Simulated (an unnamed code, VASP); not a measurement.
## One calculation of LiHF2, two programs

```
CELL_PARAMETERS angstrom
1.46698 0.84696 4.36669
-1.46698 0.84696 4.36669
0.00000 -1.69393 4.36669
ATOMIC_POSITIONS crystal
Li 0.00000 0.00000 0.00000
H 0.50000 0.50000 0.50000
F 0.41330 0.41330 0.41330
F 0.58670 0.58670 0.58670
```

Alike in both runs: task electric field gradients; functional r2SCAN; k mesh 9 × 9 × 9; occupations fermi-dirac, width 0.01 eV; no spin polarisation.

```csv
,VASP,unnamed code
version,VASP 6.6.1,unnamed code
potentials or method,"VASP PAW PBE potentials, release 64 (Li_sv, H, F)","PAW with the unnamed code's default frozen-core files, scalar-relativistic"
plane-wave cutoff (eV),520,500
valence electrons in the cell,18,18
```

```tsv
	VASP	unnamed code	unnamed code less VASP
gap on the k mesh at the Fermi level (eV)	9.27	9.23	-0.036
rms of the force components (eV/Å)	0.005	0.034	+0.0290
size of Vzz on the site where it differs most (V/Å²)	9.4	8.5	-0.92
```

VASP's potentials were made for PBE, not for r2SCAN. Atom by atom the forces differ by 0.039 eV/Å (rms over components).

Noted on VASP's run: the cutoff is under 1.25 times that of the potentials, so the pressure is a little rough.
